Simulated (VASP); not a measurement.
Set up this calculation in VASP 6.6.1, as the native input.

| Quantity | Value |
| --- | --- |
| Task | relaxation of cell and atoms |
| Functional | PBE |
| Potentials or basis | VASP PAW PBE potentials, release 64 (Mg, Sn_d, O) |
| Cutoff | 600 eV |
| k mesh | 4 × 4 × 3 |
| Occupations | gaussian, width 0.15 eV |
| Spin | no spin polarisation |
| Dipole correction | no |
| Further INCAR settings | ALGO = Normal; EDIFF = 1e-06; IBRION = 2; EDIFFG = -0.08; NSW = 36; ISIF = 3 |

The structure of MgSnO2 lies in POSCAR:

```
MgSnO2
1.0
    3.7000000000      0.0000000000      0.0000000000
    0.0000000000      3.7000000000      0.0000000000
    0.0000000000      0.0000000000      4.4000000000
Mg Sn O
1 1 2
Direct
    0.5000000000      0.5000000000      0.8000000000
    0.0000000000      0.0000000000      0.2800000000
    0.0000000000      0.5000000000      0.0000000000
    0.5000000000      0.0000000000      0.0000000000
```

One way to write it, as run:

INCAR

```
PREC = Accurate ; ENCUT = 600
EDIFF = 1E-6 ; ISMEAR = 0
SIGMA = 0.15 ; LREAL = False
LASPH = True ; NELM = 60
ALGO = Normal ; ISIF = 3
LWAVE = False ; LCHARG = False
GGA = PE ; IBRION = 2
NSW = 36 ; EDIFFG = -0.08
```

KPOINTS

```
regular mesh
0
Gamma
  4 4 3
```

Potentials or basis: VASP PAW PBE potentials, release 64 (Mg, Sn_d, O).

The run is started by

```console
$ cat potpaw_PBE.64/Mg/POTCAR potpaw_PBE.64/Sn_d/POTCAR potpaw_PBE.64/O/POTCAR > POTCAR
$ mpirun -np 1 vasp_std > vasp.out
```

It gave:

```yaml
Relaxed_volume: 19.65 Å³/atom
Relaxed_cell: a = 3.899 Å, b = 3.899 Å, c = 5.170 Å, α = 90.00°, β = 90.00°, γ = 90.00°
Space_group_after_relaxing_to_0.1_Å: P4mm (No. 99)
Energy_gained_by_relaxing: 179.0 meV/atom
Ionic_steps: 17
Pressure_after_relaxing: 0.0 GPa
Largest_force_after_relaxing: 0.071 eV/Å
Band_gap_on_the_k_mesh: 2.13 eV (least direct gap 2.48 eV)
```

Caveat: the k points lie up to 0.41 Å⁻¹ apart in the final cell; the volume moved by over 15 % at a fixed basis, so the end points are rough; spin-orbit coupling is left out, which moves the levels of the heavy elements; the relaxation stopped at a loose force limit of 0.08 eV/Å, so its end isn't a converged minimum.

Wall time 5.9 min on 1 thread of Intel Xeon 8259CL, with other jobs on the host, peak memory 0.19 GiB.
